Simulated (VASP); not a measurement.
A run of VASP 6.6.1:

The input INCAR:

```
SYSTEM = CdH2O2
ALGO = Normal
EDIFF = 1E-7
ENCUT = 520
GGA = PS
ISIF = 2
ISMEAR = 0
LASPH = .TRUE.
LCHARG = .FALSE.
LREAL = .FALSE.
LWAVE = .FALSE.
NBANDS = 21
NELM = 80
PREC = Accurate
SIGMA = 0.05
```

KPOINTS

```
k-points
0
G
  12 12 8
  0 0 0
```

File POSCAR:

```
CdH2O2
1.0
    3.6146065737      0.0000000000      0.0000000000
   -1.8073032868      3.1303411175      0.0000000000
    0.0000000000      0.0000000000      4.3919288724
Cd H O
1 2 2
Direct
    0.0000000000      0.0000000000      0.0000000000
    0.6666666667      0.3333333333      0.5509607200
    0.3333333333      0.6666666667      0.4490392800
    0.6666666667      0.3333333333      0.7593720000
    0.3333333333      0.6666666667      0.2406280000
```

Potentials or basis: VASP PAW PBE potentials, release 64 (Cd, H, O).

Run with:

```console
$ cat potpaw_PBE.64/Cd/POTCAR potpaw_PBE.64/H/POTCAR potpaw_PBE.64/O/POTCAR > POTCAR
$ mpirun -np 1 vasp_std > vasp.out
```

Hardware: 1 thread of Intel(R) Xeon(R) 6975P-C (Granite Rapids), with other jobs on the host.

Estimate the wall time of this run.

It took 63 s on 1 thread of Intel(R) Xeon(R) 6975P-C (Granite Rapids), with other jobs on the host, peak memory 0.26 GiB. Counts: scf iterations 15, k points 131.
